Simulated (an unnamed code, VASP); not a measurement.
**CoSi: VASP beside the unnamed code**

File INCAR:

```
PREC = Accurate
ENCUT = 520
EDIFF = 1E-7
ISMEAR = 0
SIGMA = 0.15
LREAL = False
LASPH = True
NELM = 60
ALGO = Fast
ISIF = 2
LWAVE = False
LCHARG = False
GGA = PE
NBANDS = 36
```

The input KPOINTS:

```
regular mesh
0
Gamma
  10 10 10
```

The input POSCAR:

```
CoSi
1.0
    4.4308490675      0.0000000000      0.0000000000
    0.0000000000      4.4308490675      0.0000000000
    0.0000000000      0.0000000000      4.4308490675
Co Si
4 4
Direct
    0.1411098402      0.1411098402      0.1411098402
    0.3588901598      0.8588901598      0.6411098402
    0.6411098402      0.3588901598      0.8588901598
    0.8588901598      0.6411098402      0.3588901598
    0.8428292902      0.8428292902      0.8428292902
    0.6571707098      0.1571707098      0.3428292902
    0.3428292902      0.6571707098      0.1571707098
    0.1571707098      0.3428292902      0.6571707098
```

Input for the unnamed code:

```yaml
crystal:
  lattice:
    - [4.4308490675, 0.0, 0.0]
    - [0.0, 4.4308490675, 0.0]
    - [0.0, 0.0, 4.4308490675]
  atoms:
    - { symbol: Co, position: [0.1411098402, 0.1411098402, 0.1411098402] }
    - { symbol: Co, position: [0.3588901598, 0.8588901598, 0.6411098402] }
    - { symbol: Co, position: [0.6411098402, 0.3588901598, 0.8588901598] }
    - { symbol: Co, position: [0.8588901598, 0.6411098402, 0.3588901598] }
    - { symbol: Si, position: [0.8428292902, 0.8428292902, 0.8428292902] }
    - { symbol: Si, position: [0.6571707098, 0.1571707098, 0.3428292902] }
    - { symbol: Si, position: [0.3428292902, 0.6571707098, 0.1571707098] }
    - { symbol: Si, position: [0.1571707098, 0.3428292902, 0.6571707098] }
basis:
  ecutwfc: 420
kpoints:
  mp_grid: { grid: [10, 10, 10] }
hamiltonian:
  xc: pbe
scf:
  occupations: { method: gaussian, width: 0.15 }
output:
  forces: true
  stress: true
  eigenvalues: true
```

Change from the starting cell: mode 4 (185.2 1/cm) frozen in, largest displacement -0.030 Å.

Alike in both runs: task single point; functional PBE; k mesh 10 × 10 × 10; occupations gaussian, width 0.15 eV; no spin polarisation.

|  | VASP | unnamed code |
| --- | --- | --- |
| version | VASP 6.6.1 | unnamed code |
| potentials or method | VASP PAW PBE potentials, release 64 (Co, Si) | scalar-relativistic, plane waves, PAW |
| plane-wave cutoff (eV) | 520 | 420 |
| valence electrons in the cell | 52 | 84 |

|  | VASP | unnamed code | unnamed code less VASP |
| --- | --- | --- | --- |
| gap on the k mesh at the Fermi level (eV) | none | none | - |
| pressure (GPa) | 0.5 | 0.6 | +0.13 |
| rms of the force components (eV/Å) | 0.091 | 0.088 | -0.0028 |

Atom by atom the forces differ by 0.003 eV/Å (rms over components). A gap of «none» marks a metal or a gap that the smearing closes. VASP's potentials hold 52 valence electrons a cell and the unnamed code's 84, so a difference there can come from the potentials and not from the codes.

Cost of the runs:

- unnamed code: 14 s of wall time on 2 threads of an Intel Xeon at 2.7 GHz, started by `dft run input.yaml --threads 2 --pin off --max-ram 5120MiB --backend cpu --events-out ev --progress --plain --runs-dir out`.

Each time is that of a single run on a host shared with other jobs, which can slow it. A run may also have computed things that aren't shown. The unnamed code was a development build. These times show the scale of the cost.
